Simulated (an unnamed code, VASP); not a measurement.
Two plane-wave programs on Sn

Contents of INCAR:

```
PREC     = Accurate       # precision mode
ENCUT    = 520            # plane-wave cutoff, eV
EDIFF    = 1E-6           # SCF threshold, eV
ISMEAR   = -1             # smearing method
SIGMA    = 0.3            # smearing width, eV
LREAL    = False          # projectors in reciprocal space
LASPH    = True           # aspherical terms in the spheres
NELM     = 100            # most SCF steps
ALGO     = Normal         # electronic algorithm
ISIF     = 2              # what is computed and relaxed
LWAVE    = False          # write WAVECAR
LCHARG   = False          # write CHGCAR
NBANDS   = 21             # bands
```

File KPOINTS:

```
regular mesh
0
Gamma
  9 9 9
```

The input POSCAR:

```
Sn
1.0
    0.0000000000      3.2380799619      3.2380799619
    3.2380799619      0.0000000000      3.2380799619
    3.2380799619      3.2380799619      0.0000000000
Sn
2
Direct
    0.5000000000      0.5000000000      0.5000000000
    0.7500000000      0.7500000000      0.7500000000
```

Input for the unnamed code:

```yaml
crystal:
  lattice:
    - [0.0, 3.2380799619, 3.2380799619]
    - [3.2380799619, 0.0, 3.2380799619]
    - [3.2380799619, 3.2380799619, 0.0]
  atoms:
    - { symbol: Sn, position: [0.5, 0.5, 0.5] }
    - { symbol: Sn, position: [0.75, 0.75, 0.75] }
hamiltonian:
  xc: lda
  pseudopotentials:
    kind: paw
    paw:
      Sn: "pseudopotentials/Sn.paw"
basis:
  ecutwfc: 420
  fft_grid_basis: typed
kpoints:
  mp_grid: { grid: [9, 9, 9], shift: [0, 0, 0] }
magnetization:
  spin_polarized: false
scf:
  occupations: { method: fermi_dirac, width: 0.3 }
  lower_state_search: "off"
output:
  stress: true
```

Alike in both runs: task single point; functional LDA; k mesh 9 × 9 × 9; occupations fermi-dirac, width 0.3 eV; no spin polarisation.

|  | VASP | unnamed code |
| --- | --- | --- |
| version | VASP 6.6.1 | unnamed code |
| potentials or method | VASP PAW LDA potentials, release 64 (Sn_d), cutoff 520 eV | plane waves (420 eV) with PAW, scalar-relativistic |
| valence electrons in the cell | 28 | 28 |

```tsv
	VASP	unnamed code	unnamed code less VASP
pressure (GPa)	0.3	0.3	-0.01
```

LDA's correlation is that of Perdew and Zunger in VASP and of Perdew and Wang (1992) in the unnamed code.

Time and hardware:

- unnamed code: 0.71 s of wall time on 2 threads of an Intel Xeon 6975P-C (Granite Rapids), started by `dft run input.yaml --threads 2 --pin off --max-ram 5120MiB --backend cpu --events-out ev --progress --plain --runs-dir out`.

Each run was timed once on a shared host, so it is rough. A time includes anything else that the run computed. The unnamed code was a development build. These times show the scale of the cost.
